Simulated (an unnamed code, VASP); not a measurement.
Cd: VASP beside the unnamed code

```
Cd
1.0
    -1.78432    1.78432    1.78432
     1.78432   -1.78432    1.78432
     1.78432    1.78432   -1.78432
Cd
1
Cartesian
  0.0000 0.0000 0.0000
```

Alike in both runs: functional r2SCAN0; k mesh 6 × 6 × 6; occupations fermi-dirac, width 0.05 eV; no spin polarisation.

|  | VASP | unnamed code |
| --- | --- | --- |
| version | VASP 6.6.1 | unnamed code |
| potentials or method | VASP PAW PBE potentials, release 64 (Cd) | unnamed-code PAW |
| plane-wave cutoff (eV) | 520 | 500 |
| valence electrons in the cell | 12 | 20 |
| task | single point | projected density of states |

```tsv
	VASP	unnamed code	unnamed code less VASP
gap on the k mesh at the Fermi level (eV)	none	none	-
pressure (GPa)	-1.8	-1.9	-0.14
```

VASP's potentials were made for PBE, not for r2SCAN0. A gap of «none» marks a metal or a gap that the smearing closes. VASP's potentials hold 12 valence electrons a cell and the unnamed code's 20, so a difference there can come from the potentials and not from the codes.

The k mesh is coarse, so the values compare programs but aren't converged.

Cost of the runs:

|  | VASP | unnamed code |
| --- | --- | --- |
| wall time | not given | 7.9 s |
| run on | 1 core | 2 threads |
| processor | Intel Xeon Platinum 8488C (Sapphire Rapids) | Arm Neoverse V2 |
| launch command | `mpirun -np 1 vasp_std > vasp.out` | `dft run input.yaml --threads 2 --pin off --max-ram 5632MiB --backend cpu --events-out ev --progress --plain --runs-dir out` |

Each time is that of a single run on a host shared with other jobs, which can slow it. A time includes anything else that the run computed. The unnamed code was a development build. These times show the scale of the cost.
